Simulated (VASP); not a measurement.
HfH3:

```
Hf H
1.0
     4.74927    0.00000    0.00000
    -2.37463    4.11299    0.00000
     0.00000    0.00000    3.20327
Hf H
2 6
Cartesian
  2.3746 1.3710 0.8008
  0.0000 2.7420 2.4025
  1.2896 0.7445 2.4025
  3.4597 0.7445 2.4025
  2.3746 2.6239 2.4025
  1.0851 3.3685 0.8008
  -1.0851 3.3685 0.8008
  0.0000 1.4890 0.8008
```

- Program: VASP 6.6.1
- Task: relaxation of volume and atoms at fixed shape
- Functional: PBEsol
- Potentials or basis: VASP PAW PBE potentials, release 64 (Hf_pv, H)
- Cutoff: 500 eV
- k mesh: 5 × 5 × 6
- Occupations: fermi-dirac, width 0.02 eV
- Spin: no spin polarisation

At the start: pressure -3.6 GPa; volume 7.82 Å³/atom.

Q: How do energy, volume and symmetry change on relaxing?

A: Over 5 steps the energy falls by 3.0 meV/atom and the volume is 7.57 Å³/atom (-3.2 %); space group P6_3/mmc (No. 194, to 0.1 Å) before and after.

Step by step:
| step | energy change (eV) | largest force (eV/Å) | pressure (GPa) | volume (Å³) |
| --- | --- | --- | --- | --- |
| 1 | 0.0000 | 0.0198 | -3.61 | 62.57 |
| 2 | -0.0191 | 0.0911 | -0.11 | 60.99 |
| 3 | -0.0191 | 0.0944 | 0.06 | 60.92 |
| 4 | -0.0214 | 0.0704 | 0.04 | 60.83 |
| 5 | -0.0242 | 0.0007 | 0.02 | 60.57 |

Final structure:
```cif
data_structure
_symmetry_space_group_name_H-M 'P 1'
_symmetry_Int_Tables_number 1
_cell_length_a 4.6981
_cell_length_b 4.6981
_cell_length_c 3.1687
_cell_angle_alpha 90.000
_cell_angle_beta 90.000
_cell_angle_gamma 120.000
_cell_volume 60.57
loop_
_atom_site_label
_atom_site_type_symbol
_atom_site_fract_x
_atom_site_fract_y
_atom_site_fract_z
_atom_site_occupancy
Hf1 Hf 0.66667 0.33333 0.25000 1
Hf2 Hf 0.33333 0.66667 0.75000 1
H1 H 0.35730 0.17865 0.75000 1
H2 H 0.82135 0.17865 0.75000 1
H3 H 0.82135 0.64270 0.75000 1
H4 H 0.64270 0.82135 0.25000 1
H5 H 0.17865 0.82135 0.25000 1
H6 H 0.17865 0.35730 0.25000 1
```

Caveat: the PAW data sets were made with another functional, which shifts forces and pressure a little.

Time and hardware: the PBEsol cell relaxation behind this (8 atoms in its input) took 94 s of wall time on one MPI rank of Intel Xeon 8481C. The command was `mpirun -np 1 vasp_std > vasp.out`. The host was shared, so the time is rough.
